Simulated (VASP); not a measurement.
Pb: single point with HSE06

Pb:

```xyz
2
Lattice="3.4800 0.0000 0.0000 -1.7400 3.0138 0.0000 0.0000 0.0000 5.5900" Properties=species:S:1:pos:R:3 pbc="T T T"
Pb    1.7400    1.0046    4.1925
Pb    0.0000    2.0092    1.3975
```

This isn't the form of Pb at room conditions, which is fcc.

```
Program                            : VASP 6.6.1
Task                               : single point
Functional                         : HSE06
Potentials or basis                : VASP PAW PBE potentials, release 64 (Pb_d)
Cutoff                             : 520 eV
k mesh                             : 4 × 4 × 2
Occupations                        : fermi-dirac, width 0.05 eV
Spin                               : non-collinear spin, zero start, spin-orbit coupling
Starting moments                   : [[0.0, 0.0, 0.0], [0.0, 0.0, 0.0]] μB
Dipole correction                  : no
Grid for exact exchange (PRECFOCK) : Normal
Further INCAR settings             : ALGO = Normal; EDIFF = 1e-07; NBANDS = 40
Share of exact exchange            : 0.25
Screening parameter                : 0.2079 1/Å
```

* Pressure: 0.3 GPa
* Net moment: 0.00 μB per cell
* Valence electrons inside the program's atomic spheres: Pb 11.98

Stress tensor (GPa, compression positive):
```
 2.16  0.00  0.00
 0.00  2.16  0.00
 0.00  0.00 -3.57
```

Moments on the atoms (μB; x, y, z):
```
Pb  0.00 0.00 0.00
Pb  0.00 0.00 0.00
```

Wall time 110 min on 1 thread of Oxide Virtual Turin-like Processor, with other jobs on the host, peak memory 0.39 GiB.

Caveat: the k points lie up to 0.56 Å⁻¹ apart; the PAW data sets were made with another functional, which shifts forces and pressure a little.
